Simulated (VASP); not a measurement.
# Nd2ScCl2: single point with PBE

Crystal: Nd2ScCl2.

```xyz
5
Lattice="5.9397 0.0000 0.0000 0.0000 5.9397 0.0000 0.0000 0.0000 9.1276" Properties=species:S:1:pos:R:3 pbc="T T T"
Nd    0.0000    2.9699    0.0000
Nd    2.9699    0.0000    0.0000
Sc    2.9699    2.9699    0.0000
Cl    2.9699    2.9699    6.7380
Cl    2.9699    2.9699    2.3896
```

The cell was generated, and may not be a known phase.

```yaml
Program: VASP 6.6.1
Task: single point
Functional: PBE
Potentials_or_basis: VASP PAW PBE potentials, release 64 (Nd_3, Sc_sv, Cl), 4f in core
Cutoff: 500 eV
k_mesh: 6 × 6 × 4
Occupations: gaussian, width 0.1 eV
Spin: no spin polarisation
```

```yaml
Pressure: 0.0 GPa
Largest_force: 0.029 eV/Å
Band_gap_on_the_k_mesh: zero (an odd number of electrons rules out a gap without spin polarisation)
```

Forces on the atoms (eV/Å):
```
Nd   0.000  0.000  0.000
Nd   0.000  0.000  0.000
Sc   0.000  0.000  0.000
Cl   0.000  0.000 -0.029
Cl   0.000  0.000  0.029
```

Levels at points of the mesh, in eV from the Fermi level:
```tsv
k point	band 19	band 20	band 21	band 22	band 23	band 24	band 25	band 26	band 27	band 28
(0.00, 0.00, 0.00)	-4.50	-4.40	-2.54	-1.60	-0.86	-0.65	0.07	0.07	0.39	0.97
(0.50, 0.00, 0.00)	-4.50	-4.44	-1.63	-0.75	-0.65	0.26	0.40	0.45	0.53	0.62
(0.50, 0.50, 0.00)	-4.67	-4.48	-0.79	-0.79	-0.11	0.13	0.34	0.78	0.92	0.92
(0.00, 0.00, 0.50)	-4.47	-4.47	-2.52	-1.60	-0.85	-0.65	0.05	0.05	0.48	0.99
(0.50, 0.00, 0.50)	-4.64	-4.48	-1.61	-0.75	-0.64	0.24	0.45	0.45	0.52	0.64
(0.50, 0.50, 0.50)	-4.65	-4.65	-0.79	-0.79	-0.13	0.14	0.30	0.78	0.94	0.94
```

It took 3.2 min on 1 thread of Intel(R) Xeon(R) 6975P-C (Granite Rapids), with other jobs on the host, peak memory 0.59 GiB.

Caveat: spin-orbit coupling is left out, which moves the levels of the heavy elements; this functional lacks dispersion, which binds layers or chains, so the pressure and a relaxed spacing across them are unreliable; the 4f electrons are frozen in the core, so they carry no moment and show no levels; the run has no spin polarisation. With open d or f shells a metallic result of PBE can be an artefact of self-interaction; +U or a hybrid may open a gap.
